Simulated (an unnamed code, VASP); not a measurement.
## Na2YScC6N6: VASP beside the unnamed code

```
Na Y Sc C N
1.0
     0.00000    5.39600    5.39600
     5.39600    0.00000    5.39600
     5.39600    5.39600    0.00000
Na Y Sc C N
2 1 1 6 6
Direct
  0.25000 0.25000 0.25000
  0.75000 0.75000 0.75000
  0.00000 0.00000 0.00000
  0.50000 0.50000 0.50000
  0.80486 0.19514 0.19514
  0.19514 0.80486 0.19514
  0.19514 0.19514 0.80486
  0.19514 0.80486 0.80486
  0.80486 0.19514 0.80486
  0.80486 0.80486 0.19514
  0.69644 0.30356 0.30356
  0.30356 0.69644 0.30356
  0.30356 0.30356 0.69644
  0.30356 0.69644 0.69644
  0.69644 0.30356 0.69644
  0.69644 0.69644 0.30356
```

Alike in both runs: task relaxation of cell and atoms; functional PBE; k mesh 4 × 4 × 4; occupations gaussian, width 0.1 eV; no spin polarisation.

```csv
,VASP,unnamed code
version,VASP 6.6.1,unnamed code
potentials or method,"VASP PAW PBE potentials, release 64 (Na_pv, Y_sv, Sc_sv, C, N), cutoff 600 eV","scalar-relativistic, plane waves, PAW"
valence electrons in the cell,90,94
```

|  | VASP | unnamed code | unnamed code less VASP |
| --- | --- | --- | --- |
| gap on the k mesh at the Fermi level, each at its own relaxed structure (eV) | none | none | - |
| relaxed volume (Å³/atom) | 24.74 | 24.80 | +0.054 |
| relaxed cell length with the largest relative difference (Å) | 8.242 | 8.248 | +0.0060 |

A gap of «none» marks a metal or a gap that the smearing closes. VASP's potentials hold 90 valence electrons a cell and the unnamed code's 94, so a difference there can come from the potentials and not from the codes.

Noted on VASP's run: the standard files for N, O and F lose accuracy on very short bonds; the volume moved by over 15 %.

How long it took:

|  | VASP | unnamed code |
| --- | --- | --- |
| wall time | not given | 89 s |
| run on | 1 core | 1 thread |
| processor | Intel Xeon 6975P-C (Granite Rapids) | Intel Xeon Platinum 8488C (Sapphire Rapids) |
| launch command | `mpirun -np 1 vasp_std > vasp.out` | `dft run input.yaml --threads 1 --pin off --max-ram 2560MiB --backend cpu --events-out ev --progress --plain --runs-dir out` |

Each time is that of a single run on a host shared with other jobs, which can slow it. The unnamed code's time covers its whole relaxation, of 10 steps. The unnamed code was a development build.
